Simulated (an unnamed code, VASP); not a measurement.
# Tl in VASP and in the unnamed code

File INCAR:

```
  PREC = Accurate
  ENCUT = 520
  EDIFF = 1E-6
  ISMEAR = 0
  SIGMA = 0.15
  LREAL = F
  LASPH = T
  NELM = 100
  ALGO = Fast
  ISIF = 2
  LWAVE = F
  LCHARG = T
  GGA = PE
  LELF = T
  LVHAR = T
  NBANDS = 20
```

The input KPOINTS:

```
regular mesh
0
Gamma
  18 18 10
```

Contents of POSCAR:

```
Tl
1.0
    3.5423983154      0.0000000000      0.0000000000
   -1.7711991577      3.0678069315      0.0000000000
    0.0000000000      0.0000000000      5.2487500000
Tl
2
Direct
    0.3333333333      0.6666666667      0.2500000000
    0.6666666667      0.3333333333      0.7500000000
```

Input for the unnamed code:

```yaml
crystal:
  lattice:
    - [3.5423983154, 0.0, 0.0]
    - [-1.7711991577, 3.0678069315, 0.0]
    - [0.0, 0.0, 5.24875]
  atoms:
    - { symbol: Tl, position: [0.3333333333, 0.6666666667, 0.25] }
    - { symbol: Tl, position: [0.6666666667, 0.3333333333, 0.75] }
basis:
  ecutwfc: 420
kpoints:
  mp_grid: { grid: [18, 18, 10] }
hamiltonian:
  xc: pbe
scf:
  occupations: { method: gaussian, width: 0.15 }
output:
  forces: true
  stress: true
  eigenvalues: true
```

Change from the starting cell: strain +0.025 along x and y, -0.050 along z, atoms carried along.

Alike in both runs: task single point; functional PBE; k mesh 18 × 18 × 10; occupations gaussian, width 0.15 eV; no spin polarisation.

```csv
,VASP,unnamed code
version,VASP 6.6.1,unnamed code
potentials or method,"VASP PAW PBE potentials, release 64 (Tl_d)","scalar-relativistic, plane waves, PAW"
plane-wave cutoff (eV),520,420
valence electrons in the cell,26,26
```

```tsv
	VASP	unnamed code	unnamed code less VASP
gap on the k mesh at the Fermi level (eV)	none	none	-
pressure (GPa)	3.6	3.7	+0.05
traceless stress, the component that is largest in VASP (GPa)	1.46	1.46	-0.002
```

A gap of «none» marks a metal or a gap that the smearing closes.

Spin-orbit coupling is off throughout.

Cost of the runs:

- unnamed code: 12 s of wall time on 1 thread of an Intel Xeon Platinum 8259CL (Skylake/Cascade Lake), started by `dft run input.yaml --threads 1 --pin off --max-ram 2560MiB --backend cpu --events-out ev --progress --plain --runs-dir out`.

Each run was timed once on a shared host, so it is rough. A run may also have computed things that aren't shown. The unnamed code was a development build. These times show the scale of the cost.
